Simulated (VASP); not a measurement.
# InP: single point with LDA

InP, a slab with vacuum:

```xyz
2
Lattice="4.2120 0.0000 0.0000 -2.1060 3.6477 0.0000 0.0000 0.0000 28.0000" Properties=species:S:1:pos:R:3 pbc="T T T"
In    0.0000    2.4318   14.2855
P     2.1060    1.2159   13.7145
```

```json
{
  "Program": "VASP 6.6.1",
  "Task": "single point",
  "Functional": "LDA",
  "Potentials or basis": "VASP PAW LDA potentials, release 64 (In_d, P)",
  "Cutoff": "400 eV",
  "k mesh": "9 × 9 × 1",
  "Occupations": "gaussian, width 0.02 eV",
  "Spin": "no spin polarisation"
}
```

```
Largest force          : 0.322 eV/Å
Band gap on the k mesh : 1.07 eV (least direct gap 1.17 eV)
```

Forces on the atoms (eV/Å):
```
In   0.000  0.000 -0.322
P    0.000  0.000  0.322
```

Levels at points of the mesh, in eV from the valence-band top:
```tsv
k point	band 6	band 7	band 8	band 9	band 10	band 11	band 12	band 13
(0.00, 0.00, 0.00)	-10.00	-2.07	-0.10	-0.10	1.07	3.46	4.95	4.95
```

Wall time 100 s on 1 thread of Intel Xeon 8481C, with other jobs on the host, peak memory 0.31 GiB.

Caveat: spin-orbit coupling is left out, which moves the levels of the heavy elements.
